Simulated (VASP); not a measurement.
Ga2HN2, 10 atoms in the cell. The cell holds a slab with vacuum, 10 atoms: a = 6.413 Å, b = 6.413 Å, c = 18.000 Å, α = 90.00°, β = 90.00°, γ = 120.00°. 

```yaml
Program: VASP 6.6.1
Task: single point
Functional: PBE
Dispersion: D3(BJ)
Potentials_or_basis: VASP PAW PBE potentials, release 64 (Ga_d, N, H)
Cutoff: 520 eV
k_mesh: 6 × 6 × 1
Occupations: gaussian, width 0.05 eV
Spin: no spin polarisation
Dipole_correction: yes
Further_INCAR_settings: ALGO = Normal; EDIFF = 1e-06; NBANDS = 48; NELMDL = -8
```

Potentials or basis: VASP PAW PBE potentials, release 64 (Ga_d, N, H).

Run with:

```bash
$ cat potpaw_PBE.64/Ga_d/POTCAR potpaw_PBE.64/N/POTCAR potpaw_PBE.64/H/POTCAR > POTCAR
$ mpirun -np 1 vasp_std > vasp.out
```

Hardware: 1 thread of Oxide Virtual Turin-like Processor, with other jobs on the host.

Question: How long does it take, and how much memory?

Answer: Run time: 23 min on 1 thread of Oxide Virtual Turin-like Processor, on a shared host, peak memory 0.8 GiB. Counts: scf iterations 30, k points 13.
